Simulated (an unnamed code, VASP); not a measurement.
**One calculation of Ti, two programs**

The input INCAR:

```
ALGO = Normal
EDIFF = 1E-6
ENCUT = 520
ISIF = 2
ISMEAR = -1
LASPH = T
LCHARG = T
LELF = T
LREAL = F
LVHAR = T
LWAVE = F
NBANDS = 12
NELM = 60
PREC = Accurate
SIGMA = 0.1
```

File KPOINTS:

```
k-points
0
Gamma
  14 14 14
```

File POSCAR:

```
Ti
1.0
    2.4496736403      0.0000000000      0.0000000000
    0.0000000000      2.4496736403      0.0000000000
    0.0000000000      0.0000000000      2.4496736403
Ti
1
Direct
    0.0000000000      0.0000000000      0.0000000000
```

Input for the unnamed code:

```yaml
crystal:
  lattice:
    - [2.4496736403, 0.0, 0.0]
    - [0.0, 2.4496736403, 0.0]
    - [0.0, 0.0, 2.4496736403]
  atoms:
    - { symbol: Ti, position: [0.0, 0.0, 0.0] }
hamiltonian:
  xc: lda
  pseudopotentials:
    kind: paw
    paw:
      Ti: "pseudopotentials/Ti.paw"
basis:
  ecutwfc: 420
  fft_grid_basis: typed
kpoints:
  mp_grid: { grid: [14, 14, 14], shift: [0, 0, 0] }
magnetization:
  spin_polarized: false
scf:
  occupations: { method: fermi_dirac, width: 0.1 }
  lower_state_search: "off"
output:
  stress: true
  write_density: true
  write_potential: true
  elf: true
  volumetric_format: npy
```

Alike in both runs: task single point; functional LDA; k mesh 14 × 14 × 14; occupations fermi-dirac, width 0.1 eV; no spin polarisation.

|  | VASP | unnamed code |
| --- | --- | --- |
| version | VASP 6.6.1 | unnamed code |
| potentials or method | VASP PAW LDA potentials, release 64 (Ti_sv), cutoff 520 eV | plane waves (420 eV) with PAW, scalar-relativistic |
| valence electrons in the cell | 12 | 12 |

The unnamed code gave:

```
pressure (GPa) : 14.4
```

Task: Which values does VASP return?

Result: Pressure (GPa): 14.5.

LDA's correlation is that of Perdew and Zunger in VASP and of Perdew and Wang (1992) in the unnamed code.
